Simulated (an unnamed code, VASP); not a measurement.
**Na in VASP and in the unnamed code**

```
Na
1.0
    -2.09793    2.09793    2.09793
     2.09793   -2.09793    2.09793
     2.09793    2.09793   -2.09793
Na
1
Direct
  0.00000 0.00000 0.00000
```

Alike in both runs: functional PBE; k mesh 14 × 14 × 14; occupations gaussian, width 0.1 eV; no spin polarisation.

The unnamed code relaxed the structure, and its values are those at the end. VASP's run is a single point on that final structure, the one shown.

|  | VASP | unnamed code |
| --- | --- | --- |
| version | VASP 6.6.1 | unnamed code |
| potentials or method | VASP PAW PBE potentials, release 64 (Na_pv) | scalar-relativistic, plane waves, PAW |
| plane-wave cutoff (eV) | 520 | 420 |
| valence electrons in the cell | 7 | 9 |

|  | VASP | unnamed code | unnamed code less VASP |
| --- | --- | --- | --- |
| gap on the k mesh at the Fermi level (eV) | none | none | - |
| pressure (GPa) | 0.0 | 0.0 | +0.01 |

A gap of «none» marks a metal or a gap that the smearing closes. With one functional, cell and mesh, what is left measures potentials, basis and numerics. VASP's potentials hold 7 valence electrons a cell and the unnamed code's 9, so a difference there can come from the potentials and not from the codes.

Time and hardware:

- unnamed code: 2.8 s of wall time on 4 threads of an Intel Xeon Platinum 8259CL (Skylake/Cascade Lake), started by `dft run input.yaml --threads 4 --pin off --max-ram 10240MiB --backend cpu --events-out ev --progress --plain --runs-dir out`.

Each run was timed once on a host shared with other jobs, which can slow it. The unnamed code's time covers its whole relaxation, of 4 steps. The unnamed code was a development build. These times show the scale of the cost.
